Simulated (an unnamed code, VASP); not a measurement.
Two plane-wave programs on Zr2SiC2

```
CELL_PARAMETERS angstrom
-1.55073 2.73325 3.62822
1.55073 -2.73325 3.62822
1.55073 2.73325 -3.62822
ATOMIC_POSITIONS crystal
Zr 0.30496 0.80496 0.50000
Zr 0.69504 0.19504 0.50000
Si 0.00000 0.00000 0.00000
C 0.74512 0.50000 0.24512
C 0.25488 0.50000 0.75488
```

Change from the starting cell: species swapped into the Dy2GaNi2 type (Immm, No. 71).

Alike in both runs: functional PBE; k mesh 14 × 14 × 14; occupations gaussian, width 0.1 eV; no spin polarisation.

The unnamed code relaxed the structure, and its values are those at the end. VASP's run is a single point on that final structure, the one shown.

```csv
,VASP,unnamed code
version,VASP 6.6.1,unnamed code
potentials or method,"VASP PAW PBE potentials, release 64 (Zr_sv, Si, C)","scalar-relativistic, plane waves, PAW"
plane-wave cutoff (eV),520,420
valence electrons in the cell,36,36
```

|  | VASP | unnamed code | unnamed code less VASP |
| --- | --- | --- | --- |
| gap on the k mesh at the Fermi level (eV) | none | none | - |
| pressure (GPa) | 0.1 | 0.0 | -0.14 |
| rms of the force components (eV/Å) | 0.003 | 0.000 | -0.0028 |

A gap of «none» marks a metal or a gap that the smearing closes.

Cost of the runs:

|  | unnamed code | VASP |
| --- | --- | --- |
| wall time | 169 s | not given |
| run on | 1 thread | 1 core |
| processor | Arm Neoverse V2 | Intel Xeon 6975P-C (Granite Rapids) |
| launch command | `dft run input.yaml --threads 1 --pin off --max-ram 2560MiB --backend cpu --events-out ev --progress --plain --runs-dir out` | `mpirun -np 1 vasp_std > vasp.out` |

Each time is that of a single run on a host shared with other jobs, which can slow it. The unnamed code's time covers its whole relaxation, of 6 steps. The unnamed code was a development build.
